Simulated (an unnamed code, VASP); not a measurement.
One calculation of TaS2, two programs

Contents of INCAR:

```
ALGO = Normal
DIPOL = 0.5 0.5 0.624
EDIFF = 1E-6
ENCUT = 400
GGA = PS
GGA_COMPAT = False
IDIPOL = 3
ISIF = 2
ISMEAR = 0
IVDW = 12
LASPH = True
LCHARG = False
LDIPOL = True
LREAL = False
LWAVE = False
NBANDS = 18
NELM = 120
NELMDL = -8
PREC = Accurate
SIGMA = 0.04
```

KPOINTS

```
k-points
0
Gamma
  12 12 1
```

File POSCAR:

```
TaS2
1.0
    3.2404358972      0.0000000000      0.0000000000
   -1.6202179486      2.8062998063      0.0000000000
    0.0000000000      0.0000000000     24.6800000000
S Ta
2 1
Direct
    0.3333333333      0.6666666667      0.5608016824
    0.3333333333      0.6666666667      0.6882324892
    0.6666666667      0.3333333333      0.6243983128
```

Input for the unnamed code:

```yaml
crystal:
  lattice:
    - [3.2404358972, 0.0, 0.0]
    - [-1.6202179486, 2.8062998063, 0.0]
    - [0.0, 0.0, 24.68]
  atoms:
    - { symbol: S, position: [0.3333333333, 0.6666666667, 0.5608016824] }
    - { symbol: Ta, position: [0.6666666667, 0.3333333333, 0.6243983128] }
    - { symbol: S, position: [0.3333333333, 0.6666666667, 0.6882324892] }
basis:
  ecutwfc: 420
kpoints:
  mp_grid: { grid: [12, 12, 1] }
hamiltonian:
  xc: pbesol
  dispersion: d3bj
  pseudopotentials: { kind: paw, paw: { folder: soft_1 } }
scf:
  occupations: { method: gaussian, width: 0.04 }
  n_extra_bands: 7
  max_iter: 160
output:
  forces: true
  eigenvalues: true
  write_density: true
  write_potential: true
  elf: true
  volumetric_format: npy
efield:
  axis: 3
  dipole_correction: true
```

Alike in both runs: task single point; functional PBEsol; dispersion D3(BJ); k mesh 12 × 12 × 1; occupations gaussian, width 0.04 eV; no spin polarisation.

|  | VASP | unnamed code |
| --- | --- | --- |
| version | VASP 6.6.1 | unnamed code |
| potentials or method | VASP PAW PBE potentials, release 64 (S, Ta_pv), cutoff 400 eV | scalar-relativistic, plane waves, PAW |
| valence electrons in the cell | 23 | 25 |

The unnamed code gave:

* gap on the k mesh at the Fermi level (eV): none
* rms of the force components (eV/Å): 0.031

**Question.** What did VASP give for the same quantities?

**Answer.** gap on the k mesh at the Fermi level (eV): none; rms of the force components (eV/Å): 0.035.

VASP's potentials were made for PBE, not for PBEsol, and the unnamed code warns of the same on its side. A gap of «none» marks a metal or a gap that the smearing closes. VASP's potentials hold 23 valence electrons a cell and the unnamed code's 25, so a difference there can come from the potentials and not from the codes. The unnamed code's warnings: xc potential rough in thin density.

Neither program's run includes spin-orbit coupling.

Run times:

- unnamed code: 7.2 s of wall time on 2 threads of an Intel Xeon Platinum 8259CL (Skylake/Cascade Lake), started by `dft run input.yaml --threads 2 --pin off --max-ram 5120MiB --backend cpu --events-out ev --progress --plain --runs-dir out`.

Each run was timed once on a shared host, so it is rough. A run may also have computed things that aren't shown. The unnamed code was a development build.
